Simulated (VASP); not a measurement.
# Al4O (P6/mmm) in VASP: single point with PBE

Aim: the single point of Al4O with PBE.

Program: VASP 6.6.1. These are calculated values, not measurements. Logs are shortened: lines on timing, memory, paths and dates and some standing lists are left out, and cuts for length are marked.

## (1) The cell of the first run

The structure is hexagonal, space group P6/mmm (No. 191). Conventional cell: a = 4.216 Å, b = 4.216 Å, c = 5.617 Å, α = 90.00°, β = 90.00°, γ = 120.00°. Al (site symmetry mmm) has 6 Al at 2.11 Å within 2.8 Å. Within 2.9 Å of Al (site symmetry 6/mmm) lie 6 Al at 2.11 Å and 2 O at 2.81 Å. Within 3.7 Å of O (site symmetry 6/mmm) lie 14 Al at 2.81 to 3.51 Å.

The cell was generated, and may not be a known phase.

## (2) Single point, PBE

INCAR reads:

```
  ALGO = Normal
  EDIFF = 1E-6
  ENCUT = 600
  GGA = PE
  GGA_COMPAT = False
  ISIF = 2
  ISMEAR = 0
  LASPH = True
  LCHARG = True
  LELF = True
  LREAL = False
  LVHAR = True
  LWAVE = False
  NBANDS = 17
  NELM = 120
  PREC = Accurate
  SIGMA = 0.1
```

KPOINTS reads:

```
k-points
0
Gamma
  6 6 4
```

POSCAR reads:

```
Al4O
1.0
    4.2160283300      0.0000000000      0.0000000000
   -2.1080141700      3.6511876400      0.0000000000
    0.0000000000      0.0000000000      5.6174437200
Al O
4 1
Direct
    0.5000000000      0.0000000000      0.5000000000
    0.0000000000      0.5000000000      0.5000000000
    0.5000000000      0.5000000000      0.5000000000
    0.0000000000      0.0000000000      0.5000000000
    0.0000000000      0.0000000000      0.0000000000
```

Potentials or basis: VASP PAW PBE potentials, release 64 (Al, O).

Run with:

```console
$ cat potpaw_PBE.64/Al/POTCAR potpaw_PBE.64/O/POTCAR > POTCAR
$ mpirun -np 1 vasp_std > vasp.out
```

OUTCAR:

```text
EDIFF = 1E-6
   ENCUT = 600
   GGA = PE
   ISIF = 2
   ISMEAR = 0
   LASPH = True
   LREAL = False
   NELM = 120
   PREC = Accurate

 ion  position               nearest neighbor table
   1  0.500  0.000  0.500-   4 2.11   4 2.11   2 2.11   2 2.11   3 2.11   3 2.11
   2  0.000  0.500  0.500-   3 2.11   3 2.11   1 2.11   1 2.11   4 2.11   4 2.11
   3  0.500  0.500  0.500-   2 2.11   2 2.11   4 2.11   4 2.11   1 2.11   1 2.11
   4  0.000  0.000  0.500-   1 2.11   1 2.11   3 2.11   3 2.11   2 2.11   2 2.11
   5  0.000  0.000  0.000-

  LATTYP: Found a hexagonal cell.
 ALAT       =     4.2160283300
 C/A-ratio  =     1.3324017963

  Lattice vectors:

 A1 = (   4.2160283300,   0.0000000000,   0.0000000000)
 A2 = (  -2.1080141700,   3.6511876400,   0.0000000000)
 A3 = (   0.0000000000,   0.0000000000,   5.6174437200)

Analysis of symmetry for initial positions (statically):
=====================================================================
 Subroutine PRICEL returns:
 Original cell was already a primitive cell.

 Routine SETGRP: Setting up the symmetry group for a
 hexagonal supercell.

 Subroutine GETGRP returns: Found 24 space group operations
 (whereof 24 operations were pure point group operations)
 out of a pool of 24 trial point group operations.

The static configuration has the point symmetry D_6h.

Analysis of symmetry for dynamics (positions and initial velocities):
=====================================================================
 Subroutine PRICEL returns:
 Original cell was already a primitive cell.

 Routine SETGRP: Setting up the symmetry group for a
 hexagonal supercell.

 Subroutine GETGRP returns: Found 24 space group operations
 (whereof 24 operations were pure point group operations)
 out of a pool of 24 trial point group operations.

The dynamic configuration has the point symmetry D_6h.

 Subroutine INISYM returns: Found 24 space group operations
 (whereof 24 operations are pure point group operations),
 and found     1 'primitive' translations

----------------------------------------------------------------------------------------

                                     Primitive cell

  volume of cell :      86.4722

  direct lattice vectors                    reciprocal lattice vectors
     4.216028330  0.000000000  0.000000000     0.237190057  0.136941743  0.000000000
[... 90 lines left out ...]
   EDIFFG = 0.1E-04   stopping-criterion for IOM
   NSW    =      0    number of steps for IOM
   IBRION =     -1    ionic relax: 0-MD 1-quasi-New 2-CG
   NFREE  =      0    steps in history (QN), initial steepest desc. (CG)
   ISIF   =      2    stress and relaxation
   ISYM   =      2    0-nonsym 1-usesym 2-fastsym
   POTIM  = 0.5000    time-step for ionic-motion
   TEBEG  =    0.0;   TEEND  =   0.0 temperature during run
   PSTRESS=    0.0 pullay stress
   NELECT =      18.0000    total number of electrons
   NUPDOWN=      -1.0000    fix difference up-down
   EMIN   =  10.00;   EMAX   =-10.00  energy-range for DOS
   EFERMI =   0.00;   METHOD = LEGACY
   ISMEAR =     0;   SIGMA  =   0.10  broadening in eV -4-tet -1-fermi 0-gaus
   EFERMI_NEDOS =   21; number of points for ismear=-14 and -15
   IALGO  =     38    algorithm
   IMIX   =      4    mixing-type and parameters
     AMIX     =   0.40;   BMIX     =  1.00
     AMIX_MAG =   1.60;   BMIX_MAG =  1.00
  volume/ion in A,a.u.               =      17.29       116.71
  Fermi-wavevector in a.u.,A,eV,Ry     =   0.970227  1.833464 12.807724  0.941341
  Thomas-Fermi vector in A             =   2.100345
   LORBIT       =      0    0 simple, 1 ext, 2 COOP (PROOUT), +10 PAW based schemes
   GGA     = PE    functional components
   LHFCALC =     F    Hartree Fock is set to
   AEXX    =    0.0000 exact exchange contribution
   IVDW    =     0    specifies the selected vdW correction
   LEPSILON=     F    determine dielectric tensor
   LRPA    =     F    only Hartree local field effects (RPA)
 non-spin polarized calculation
 Gauss-broadening in eV      SIGMA  =   0.10
  energy-cutoff  :      600.00
  volume of cell :       86.47
 maximum number of plane-waves:      2916
 NGX is ok and might be reduce to    36

 number of electron      18.0000002 magnetization

 Free energy of the ion-electron system (eV)
  ---------------------------------------------------
  ext. energy  EPLUGINS =         0.00000000
  ---------------------------------------------------
  free energy    TOTEN  =        -4.08856672 eV

  energy without entropy =       -4.05916015  energy(sigma->0) =       -4.07386344

 E-fermi :   4.0703     XC(G=0):  -8.7630

 val. band max:        4.0133375667   @ k =   0.3333   0.0000   0.2500
 cond. band min:       4.0865407544   @ k =   0.5000  -0.0000   0.2500
 fundamental gap:      0.0732031877
 Fermi energy:         4.0702799011

 k-point     1 :       0.0000    0.0000    0.0000
  band No.  band energies     occupation
      1     -11.1000      2.00000
      2      -8.1800      2.00000
      3      -0.3032      2.00000
      4       0.3086      2.00000
      5       0.3162      2.00000
      6       0.3162      2.00000
[... 397 lines left out ...]
      4      -4.7730      2.00000
      5       2.4982      2.00000
      6       2.4982      2.00000
[... 9 lines left out ...]
     16      11.9702      0.00000
     17      11.9909      0.00000

------------------------ aborting loop because EDIFF is reached ----------------------------------------

  FORCE on cell =-STRESS in cart. coord.  units (eV):
  Direction    XX          YY          ZZ          XY          YZ          ZX
  --------------------------------------------------------------------------------------
  -------------------------------------------------------------------------------------
  Total       61.7171429     61.7171430    -10.8699648     -0.0000001      0.0000000      0.0000000
  in kB     1143.5100675   1143.5100694   -201.4013229     -0.0000016      0.0000000      0.0000000
  external PRESSURE =     695.2062713 kB  Pullay stress =       0.0000000 kB

 VOLUME and BASIS-vectors are now :
 -----------------------------------------------------------------------------
  energy-cutoff  :      600.00
  volume of cell :       86.47
      direct lattice vectors                 reciprocal lattice vectors
     4.216028330  0.000000000  0.000000000     0.237190057  0.136941743  0.000000000
    -2.108014170  3.651187640  0.000000000     0.000000000  0.273883486  0.000000000
     0.000000000  0.000000000  5.617443720     0.000000000  0.000000000  0.178016915

 POSITION                                       TOTAL-FORCE (eV/Angst)
 -----------------------------------------------------------------------------------
      2.10801      0.00000      2.80872        -0.000000      0.000000      0.000000
     -1.05401      1.82559      2.80872        -0.000000      0.000000      0.000000
      1.05401      1.82559      2.80872         0.000000      0.000000      0.000000
      0.00000      0.00000      2.80872         0.000000      0.000000      0.000000
      0.00000      0.00000      0.00000         0.000000      0.000000      0.000000
 -----------------------------------------------------------------------------------
    total drift:                                0.000000      0.000000      0.000000

  FREE ENERGIE OF THE ION-ELECTRON SYSTEM (eV)
  ---------------------------------------------------
  free  energy   TOTEN  =        -4.0885667188 eV

  energy  without entropy=       -4.0591601540  energy(sigma->0) =       -4.07386344
```

OSZICAR:

```text
N       E                     dE             d eps       ncg     rms          rms(c)
DAV:   1     0.594219288225E+02    0.59422E+02   -0.76357E+03   714   0.983E+02
DAV:   2    -0.247245960492E+01   -0.61894E+02   -0.58505E+02   941   0.154E+02
DAV:   3    -0.591678644770E+01   -0.34443E+01   -0.32285E+01   947   0.344E+01
DAV:   4    -0.598751562944E+01   -0.70729E-01   -0.70640E-01   977   0.536E+00
DAV:   5    -0.598914356952E+01   -0.16279E-02   -0.16278E-02   997   0.707E-01    0.852E+00
DAV:   6    -0.705934203251E+01   -0.10702E+01   -0.12231E+01   747   0.107E+01    0.165E+01
DAV:   7    -0.441807684173E+01    0.26413E+01   -0.79073E+00   818   0.632E+00    0.432E+00
DAV:   8    -0.408692921172E+01    0.33115E+00   -0.70110E-01   810   0.417E+00    0.105E+00
DAV:   9    -0.408631473787E+01    0.61447E-03   -0.84333E-02   830   0.125E+00    0.556E-01
DAV:  10    -0.408688621153E+01   -0.57147E-03   -0.40406E-03   990   0.363E-01    0.376E-01
DAV:  11    -0.408789919636E+01   -0.10130E-02   -0.18014E-03   804   0.202E-01    0.120E-01
DAV:  12    -0.408854325252E+01   -0.64406E-03   -0.66218E-04   794   0.144E-01    0.356E-02
DAV:  13    -0.408856154730E+01   -0.18295E-04   -0.49670E-05   943   0.362E-02    0.202E-02
DAV:  14    -0.408856702108E+01   -0.54738E-05   -0.18312E-05   781   0.222E-02    0.755E-03
DAV:  15    -0.408856671883E+01    0.30224E-06   -0.21699E-06   861   0.803E-03
   1 F= -.40885667E+01 E0= -.40738634E+01  d E =-.294066E-01
```

It took 25 s on 1 thread of Intel Xeon 8481C, shared host; peak memory 0.23 GiB.

What came out:

```yaml
Free_energy: -4.0886 eV
Pressure: 69.5 GPa
Band_gap_on_the_k_mesh: zero (bands 9 and 10 overlap by 0.37 eV)
```

Caveat: the stress differs along the axes, from -20 to 114 GPa.

The gap in the log of VASP goes by the Fermi energy; the results here count the filled bands.